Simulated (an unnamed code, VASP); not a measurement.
HgTe in VASP and in the unnamed code

```
Hg Te
1.0
     2.99955   -3.00014    0.00000
     2.99955    3.00014    0.00000
     0.00000    0.00000    6.00867
Hg Te
2 2
Direct
  0.26307 0.73693 0.75000
  0.76343 0.23657 0.25000
  0.72903 0.27097 0.75000
  0.22930 0.77070 0.25000
```

Change from the starting cell: mode 7 (91.4 1/cm) frozen in, largest displacement +0.125 Å.

Alike in both runs: task single point; functional PBEsol; k mesh 12 × 12 × 8; occupations gaussian, width 0.15 eV; no spin polarisation.

|  | VASP | unnamed code |
| --- | --- | --- |
| version | VASP 6.6.1 | unnamed code |
| potentials or method | VASP PAW PBE potentials, release 64 (Hg, Te), cutoff 520 eV | scalar-relativistic, plane waves, PAW |
| valence electrons in the cell | 36 | 72 |

The unnamed code gave:

| Quantity | Value |
| --- | --- |
| gap on the k mesh at the Fermi level (eV) | none |
| pressure (GPa) | 1.0 |
| traceless stress, the component that is largest in VASP (GPa) | 2.05 |
| rms of the force components (eV/Å) | 0.330 |

**Question.** What did VASP give for the same quantities?

**Answer.** gap on the k mesh at the Fermi level (eV): none; pressure (GPa): 1.2; traceless stress, the component that is largest in VASP (GPa): 2.09; rms of the force components (eV/Å): 0.337.

VASP's potentials were made for PBE, not for PBEsol. Atom by atom the forces differ by 0.007 eV/Å (rms over components). A gap of «none» marks a metal or a gap that the smearing closes. With one functional, cell and mesh, what is left measures potentials, basis and numerics. VASP's potentials hold 36 valence electrons a cell and the unnamed code's 72, so a difference there can come from the potentials and not from the codes.

Spin-orbit coupling is off throughout.

Time and hardware:

|  | VASP | unnamed code |
| --- | --- | --- |
| wall time | not given | 20 s |
| run on | 1 core | 2 threads |
| processor | Intel Xeon 6975P-C (Granite Rapids) | Intel Xeon 6975P-C (Granite Rapids) |
| launch command | `mpirun -np 1 vasp_std > vasp.out` | `dft run input.yaml --threads 2 --pin off --max-ram 5120MiB --backend cpu --events-out ev --progress --plain --runs-dir out` |

Each time is that of a single run on a shared host, so it is rough. A run may also have computed things that aren't shown. The unnamed code was a development build.
